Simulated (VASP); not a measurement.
# Zr4Si3 (C2/m) in VASP: single point with PBE

Aim: the single point of Zr4Si3 with PBE.

Everything below comes from runs of VASP 6.6.1. Logs are shortened: lines on timing, memory, paths and dates and some standing lists are left out, and cuts for length are marked.

## 1. The cell of the first run

The structure is monoclinic, space group C2/m (No. 12). The conventional cell has a = 12.974 Å, b = 3.846 Å, c = 6.618 Å, α = 90.00°, β = 119.46°, γ = 90.00°. Zr (site symmetry m) has 4 Si at 2.65 to 2.69 Å and 10 Zr at 3.38 to 3.85 Å within 3.9 Å. Within 3.9 Å of Zr (site symmetry m) lie 5 Si at 2.67 to 2.70 Å and 10 Zr at 3.47 to 3.85 Å. Within 3.5 Å of Si (site symmetry m) lie 6 Zr at 2.65 to 2.70 Å and 1 Si at 2.67 Å. Si (site symmetry 2/m) has 2 Si at 2.67 Å and 6 Zr at 2.69 Å within 3.5 Å.

## 2. Single point, PBE

File INCAR:

```
SYSTEM = Zr4Si3
PREC = Accurate
ENCUT = 520
EDIFF = 1E-6
ISMEAR = 0
SIGMA = 0.2
LREAL = .False.
LASPH = .True.
NELM = 60
ALGO = Fast
ISIF = 2
LWAVE = .False.
LCHARG = .False.
GGA = PE
NBANDS = 39
```

File KPOINTS:

```
regular mesh
0
Gamma
  5 5 3
  0 0 0
```

File POSCAR:

```
Zr4Si3
1.0
    6.5957729106     -1.9231320981     -0.3892827123
    6.5957729106      1.9231320981     -0.3892827123
   -3.0946622264      0.0000000000      5.8502028908
Zr Si
4 3
Direct
    0.8787599081      0.8787599081      0.5237675579
    0.3816759109      0.3816759109      0.0779760938
    0.1212400919      0.1212400919      0.4762324421
    0.6183240891      0.6183240891      0.9220239062
    0.2367017046      0.2367017046      0.2466542845
    0.7632982954      0.7632982954      0.7533457155
    0.0000000000      0.0000000000      0.0000000000
```

Potentials or basis: VASP PAW PBE potentials, release 64 (Zr_sv, Si).

Launch:

```console
$ cat potpaw_PBE.64/Zr_sv/POTCAR potpaw_PBE.64/Si/POTCAR > POTCAR
$ mpirun -np 1 vasp_std > vasp.out
```

OUTCAR:

```text
SYSTEM = Zr4Si3
   PREC = Accurate
   ENCUT = 520
   EDIFF = 1E-6
   ISMEAR = 0
   LREAL = .False.
   LASPH = .True.
   NELM = 60
   ISIF = 2
   GGA = PE

 ion  position               nearest neighbor table
   1  0.879  0.879  0.524-   5 2.65   5 2.65   6 2.65   7 2.69   3 3.38   4 3.47   4 3.47   2 3.54
                             2 3.54   4 3.67   3 3.78   3 3.78
   2  0.382  0.382  0.078-   5 2.67   7 2.69   7 2.69   6 2.70   6 2.70   3 3.47   3 3.47   1 3.54
                             1 3.54   4 3.63   4 3.63   3 3.67   4 3.77
   3  0.121  0.121  0.476-   6 2.65   6 2.65   5 2.65   7 2.69   1 3.38   2 3.47   2 3.47   4 3.54
                             4 3.54   2 3.67   1 3.78   1 3.78
   4  0.618  0.618  0.922-   6 2.67   7 2.69   7 2.69   5 2.70   5 2.70   1 3.47   1 3.47   3 3.54
                             3 3.54   2 3.63   2 3.63   1 3.67   2 3.77
   5  0.237  0.237  0.247-   1 2.65   1 2.65   3 2.65   2 2.67   7 2.67   4 2.70   4 2.70
   6  0.763  0.763  0.753-   3 2.65   3 2.65   1 2.65   4 2.67   7 2.67   2 2.70   2 2.70
   7  0.000  0.000  0.000-   5 2.67   6 2.67   4 2.69   4 2.69   2 2.69   2 2.69   1 2.69   3 2.69

  Warning from LATTYP: Got some problem with cell dimensions!
  Tried to take original basis but could not verify dimensions!
  LATTYP: Found a base centered monoclinic cell.
 ALAT       =    12.9737311856
 B/A-ratio  =     0.2964655380
 C/A-ratio  =     0.5101303051
 COS(beta)  =    -0.4917717749

  Lattice vectors:

 A1 = (  -3.5011106842,   1.9231320981,  -5.4609201785)
 A2 = (  -3.5011106842,  -1.9231320981,  -5.4609201785)
 A3 = (  -3.0946622264,   0.0000000000,   5.8502028908)

Analysis of symmetry for initial positions (statically):
=====================================================================
 Subroutine PRICEL returns:
 Original cell was already a primitive cell.

 Routine SETGRP: Setting up the symmetry group for a
 base centered monoclinic supercell.

 Subroutine GETGRP returns: Found  4 space group operations
 (whereof  4 operations were pure point group operations)
 out of a pool of  4 trial point group operations.

The static configuration has the point symmetry C_2h.

Analysis of symmetry for dynamics (positions and initial velocities):
=====================================================================
 Subroutine PRICEL returns:
 Original cell was already a primitive cell.

 Routine SETGRP: Setting up the symmetry group for a
 base centered monoclinic supercell.

 Subroutine GETGRP returns: Found  4 space group operations
 (whereof  4 operations were pure point group operations)
 out of a pool of  4 trial point group operations.

The dynamic configuration has the point symmetry C_2h.

 Subroutine INISYM returns: Found  4 space group operations
 (whereof  4 operations are pure point group operations),
 and found     1 'primitive' translations

----------------------------------------------------------------------------------------

                                     Primitive cell

  volume of cell :     143.7807

  direct lattice vectors                    reciprocal lattice vectors
     6.595772911 -1.923132098 -0.389282712     0.078249114 -0.259992541  0.041392509
     6.595772911  1.923132098 -0.389282712     0.078249114  0.259992541  0.041392509
    -3.094662226  0.000000000  5.850202891     0.010413665  0.000000000  0.176442902

  length of vectors
     6.881438686  6.881438686  6.618293448     0.274649567  0.274649567  0.176749942

  position of ions in fractional coordinates (direct lattice)
     0.878759908  0.878759908  0.523767558
     0.381675911  0.381675911  0.077976094
     0.121240092  0.121240092  0.476232442
     0.618324089  0.618324089  0.922023906
     0.236701705  0.236701705  0.246654285
     0.763298295  0.763298295  0.753345715
     0.000000000  0.000000000  0.000000000

  ion indices of the primitive-cell ions
   primitive index   ion index
                 1           1
                 2           2
                 3           3
                 4           4
                 5           5
                 6           6
                 7           7

----------------------------------------------------------------------------------------

 KPOINTS: regular mesh

Automatic generation of k-mesh.
 Grid dimensions read from file:
 generate k-points for:    5    5    3

 Generating k-lattice:

  Cartesian coordinates                     Fractional coordinates (reciprocal lattice)
     0.015649823 -0.051998508  0.008278502     0.200000000 -0.000000000  0.000000000
     0.015649823  0.051998508  0.008278502    -0.000000000  0.200000000  0.000000000
     0.003471222  0.000000000  0.058814301     0.000000000  0.000000000  0.333333333

  Length of vectors
     0.054929913  0.054929913  0.058916647

  Shift w.r.t. Gamma in fractional coordinates (k-lattice)
     0.000000000  0.000000000  0.000000000

 Subroutine IBZKPT returns following result:
 ===========================================

 Found     24 irreducible k-points:

 Following reciprocal coordinates:
            Coordinates               Weight
  0.000000  0.000000  0.000000      1.000000
  0.200000 -0.000000  0.000000      4.000000
  0.400000 -0.000000  0.000000      4.000000
  0.200000  0.200000  0.000000      2.000000
  0.400000  0.200000 -0.000000      4.000000
 -0.400000  0.200000  0.000000      4.000000
[... 16 lines left out ...]
 -0.200000 -0.400000  0.333333      4.000000
 -0.200000 -0.200000  0.333333      2.000000
   k-points           NKPTS =     24   k-points in BZ     NKDIM =     24   number of bands    NBANDS=     39
   number of dos      NEDOS =    301   number of ions     NIONS =      7
   total plane-waves  NPLWV = 145800
   dimension x,y,z NGX =    54 NGY =   54 NGZ =   50
   dimension x,y,z NGXF=   108 NGYF=  108 NGZF=  100
   ions per type =               4   3
   NGX,Y,Z   is equivalent  to a cutoff of  13.05, 13.05, 12.56 a.u.
   NGXF,Y,Z  is equivalent  to a cutoff of  26.09, 26.09, 25.12 a.u.
 SYSTEM =  Zr4Si3
   PREC   = accura    normal or accurate (medium, high low for compatibility)
   ISTART =      0    job   : 0-new  1-cont  2-samecut
   ICHARG =      2    charge: 1-file 2-atom 10-const
   ISPIN  =      1    spin polarized calculation?
   LNONCOLLINEAR =      F non collinear calculations
   LSORBIT =      F    spin-orbit coupling
   LASPH  =      T    aspherical Exc in radial PAW
   ENCUT  =  520.0 eV  38.22 Ry    6.18 a.u.  12.79 12.79 12.31*2*pi/ulx,y,z
   NELM   =     60;   NELMIN=  2; NELMDL= -5     # of ELM steps
   EDIFF  = 0.1E-05   stopping-criterion for ELM
   LREAL  =      F    real-space projection
   EDIFFG = 0.1E-04   stopping-criterion for IOM
   NSW    =      0    number of steps for IOM
   IBRION =     -1    ionic relax: 0-MD 1-quasi-New 2-CG
   NFREE  =      0    steps in history (QN), initial steepest desc. (CG)
   ISIF   =      2    stress and relaxation
   ISYM   =      2    0-nonsym 1-usesym 2-fastsym
   POTIM  = 0.5000    time-step for ionic-motion
   TEBEG  =    0.0;   TEEND  =   0.0 temperature during run
   PSTRESS=    0.0 pullay stress
   NELECT =      60.0000    total number of electrons
   NUPDOWN=      -1.0000    fix difference up-down
   EMIN   =  10.00;   EMAX   =-10.00  energy-range for DOS
   EFERMI =   0.00;   METHOD = LEGACY
   ISMEAR =     0;   SIGMA  =   0.20  broadening in eV -4-tet -1-fermi 0-gaus
   EFERMI_NEDOS =   21; number of points for ismear=-14 and -15
   IALGO  =     68    algorithm
   IMIX   =      4    mixing-type and parameters
     AMIX     =   0.40;   BMIX     =  1.00
     AMIX_MAG =   1.60;   BMIX_MAG =  1.00
  volume/ion in A,a.u.               =      20.54       138.61
  Fermi-wavevector in a.u.,A,eV,Ry     =   1.223372  2.311837 20.362995  1.496638
  Thomas-Fermi vector in A             =   2.358485
   LORBIT       =      0    0 simple, 1 ext, 2 COOP (PROOUT), +10 PAW based schemes
   GGA     = PE    functional components
   LHFCALC =     F    Hartree Fock is set to
   AEXX    =    0.0000 exact exchange contribution
   IVDW    =     0    specifies the selected vdW correction
   LEPSILON=     F    determine dielectric tensor
   LRPA    =     F    only Hartree local field effects (RPA)
 non-spin polarized calculation
 RMM-DIIS sequential band-by-band and
 Gauss-broadening in eV      SIGMA  =   0.20
  energy-cutoff  :      520.00
  volume of cell :      143.78
 maximum number of plane-waves:      3889
 NGX is ok and might be reduce to    54

 number of electron      60.0000000 magnetization

 Free energy of the ion-electron system (eV)
  ---------------------------------------------------
  ext. energy  EPLUGINS =         0.00000000
  ---------------------------------------------------
  free energy    TOTEN  =       -54.22350002 eV

  energy without entropy =      -54.15503581  energy(sigma->0) =      -54.18926791

 E-fermi :   8.1896     XC(G=0): -10.7785

 val. band max:        8.1648256570   @ k =  -0.2000   0.2000   0.0000
 cond. band min:       8.2636598654   @ k =   0.0000   0.0000   0.3333
 fundamental gap:      0.0988342084
 Fermi energy:         8.1896451308

 k-point     1 :       0.0000    0.0000    0.0000
  band No.  band energies     occupation
      1     -40.5589      2.00000
      2     -40.5357      2.00000
      3     -40.4837      2.00000
      4     -40.4748      2.00000
      5     -18.7578      2.00000
      6     -18.7571      2.00000
[... 31 lines left out ...]
     38      10.6490      0.00000
     39      10.8548      0.00000

 k-point     2 :       0.2000   -0.0000    0.0000
  band No.  band energies     occupation
      1     -40.5547      2.00000
      2     -40.5350      2.00000
      3     -40.4825      2.00000
      4     -40.4743      2.00000
      5     -18.7439      2.00000
      6     -18.7279      2.00000
[... 31 lines left out ...]
     38      10.4903      0.00000
     39      11.0470      0.00000

 k-point     3 :       0.4000   -0.0000    0.0000
  band No.  band energies     occupation
      1     -40.5474      2.00000
      2     -40.5343      2.00000
      3     -40.4794      2.00000
      4     -40.4747      2.00000
      5     -18.7217      2.00000
      6     -18.7042      2.00000
[... 31 lines left out ...]
     38      11.1102      0.00000
     39      11.2197      0.00000

 k-point     4 :       0.2000    0.2000    0.0000
  band No.  band energies     occupation
      1     -40.5566      2.00000
      2     -40.5372      2.00000
      3     -40.4842      2.00000
      4     -40.4751      2.00000
      5     -18.7652      2.00000
      6     -18.7247      2.00000
[... 31 lines left out ...]
     38      10.6209      0.00000
     39      10.9358      0.00000
[... 754 lines left out ...]
     38      10.5226      0.00000
     39      11.1509      0.00000

 k-point    23 :      -0.2000   -0.4000    0.3333
  band No.  band energies     occupation
      1     -40.5518      2.00000
      2     -40.5378      2.00000
      3     -40.4813      2.00000
      4     -40.4756      2.00000
      5     -18.7290      2.00000
      6     -18.7089      2.00000
[... 31 lines left out ...]
     38      10.9188      0.00000
     39      11.3670      0.00000

 k-point    24 :      -0.2000   -0.2000    0.3333
  band No.  band energies     occupation
      1     -40.5561      2.00000
      2     -40.5376      2.00000
      3     -40.4845      2.00000
      4     -40.4749      2.00000
      5     -18.7277      2.00000
      6     -18.7229      2.00000
[... 31 lines left out ...]
     38      10.1179      0.00000
     39      10.9814      0.00000

------------------------ aborting loop because EDIFF is reached ----------------------------------------

  FORCE on cell =-STRESS in cart. coord.  units (eV):
  Direction    XX          YY          ZZ          XY          YZ          ZX
  --------------------------------------------------------------------------------------
  -------------------------------------------------------------------------------------
  Total        0.2099788      0.3551733      0.2668514      0.0000000      0.0000000     -0.0560205
  in kB        2.3398360      3.9577676      2.9735783      0.0000000      0.0000000     -0.6242473
  external PRESSURE =       3.0903939 kB  Pullay stress =       0.0000000 kB

 VOLUME and BASIS-vectors are now :
 -----------------------------------------------------------------------------
  energy-cutoff  :      520.00
  volume of cell :      143.78
      direct lattice vectors                 reciprocal lattice vectors
     6.595772911 -1.923132098 -0.389282712     0.078249114 -0.259992541  0.041392509
     6.595772911  1.923132098 -0.389282712     0.078249114  0.259992541  0.041392509
    -3.094662226  0.000000000  5.850202891     0.010413665  0.000000000  0.176442902

 POSITION                                       TOTAL-FORCE (eV/Angst)
 -----------------------------------------------------------------------------------
      9.97132      0.00000      2.37997        -0.000529      0.000000      0.008684
      4.79359      0.00000      0.15902         0.014066      0.000000      0.005108
      0.12557      0.00000      2.69166         0.000529      0.000000     -0.008684
      5.30330      0.00000      4.91262        -0.014066      0.000000     -0.005108
      2.35915      0.00000      1.25869        -0.012251      0.000000      0.006124
      7.73773      0.00000      3.81295         0.012251      0.000000     -0.006124
      0.00000      0.00000      0.00000        -0.000000      0.000000      0.000000
 -----------------------------------------------------------------------------------
    total drift:                               -0.000000      0.000000     -0.000000

  FREE ENERGIE OF THE ION-ELECTRON SYSTEM (eV)
  ---------------------------------------------------
  free  energy   TOTEN  =       -54.2235000151 eV

  energy  without entropy=      -54.1550358075  energy(sigma->0) =      -54.18926791
```

Wall time 4.4 min (1 thread of Intel Xeon 6975P-C (Granite Rapids), shared host); peak memory 0.42 GiB.

Results:

* Free energy: -54.2235 eV
* Pressure: 0.3 GPa
* Largest force: 0.015 eV/Å
* Band gap on the k mesh: zero (bands 30 and 31 overlap by 0.44 eV)

Forces on the atoms (eV/Å):
```
Zr  -0.001  0.000  0.009
Zr   0.014  0.000  0.005
Zr   0.001  0.000 -0.009
Zr  -0.014  0.000 -0.005
Si  -0.012  0.000  0.006
Si   0.012  0.000 -0.006
Si   0.000  0.000  0.000
```

The gap in the log of VASP goes by the Fermi energy; the results here count the filled bands.